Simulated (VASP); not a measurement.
Runs of VASP 6.6.1 on Cu3N. The structure is that of space group Pm-3m (No. 221), or close to it. The cells are those of the table. 

```tsv
task	level	cell	k mesh	gap on the mesh (eV)	pressure (GPa)
single point	PBE	a = 3.804 Å, 4 atoms	5 × 5 × 5	(b)	2.8
relaxation of cell and atoms	PBE	relaxed to 5 GPa from a = 3.807 Å, 4 atoms	5 × 5 × 5	1.45	5.0
single point	PBE	a = 3.776 Å, 4 atoms	5 × 5 × 5	1.45	5.7
single point	RPBE+D3(BJ)	a = 3.678 Å, 4 atoms	7 × 7 × 7	(a)	0.7
relaxation of cell and atoms	PBE	relaxed to 10 GPa from a = 3.807 Å, 4 atoms	5 × 5 × 5	1.42	9.9
```

Alike in all rows: potentials or basis VASP PAW PBE potentials, release 64 (Cu, N); no spin polarisation; cutoff (eV) 600; smearing fermi-dirac 0.05 eV.

Question: Estimate the missing entries.

Answer: (a) 0.82; (b) 1.38.

Caveats: an odd mesh through Γ misses points on the zone boundary, where band edges can lie; the cell is relaxed towards a set pressure, so the run minimises the enthalpy, not the energy (at least some runs); the cell stands under pressure (at least some runs); the dispersion term is far too large for a dense solid, which distorts pressure and volume (at least some runs); the PAW data sets were made with another functional, which shifts forces and pressure a little (at least some runs).

Wall-clock times with 4 atoms in the input: PBE single point (2 runs), 27 to 36 s each; RPBE+D3(BJ) single point, 55 s; PBE cell relaxation (2 runs), 93 s to 1.7 min each. They ran on one MPI rank of Intel Xeon 8259CL. Launch command: `mpirun -np 1 vasp_std > vasp.out`. This isn't a like-for-like benchmark. The hosts were shared with other jobs, which can slow a run.
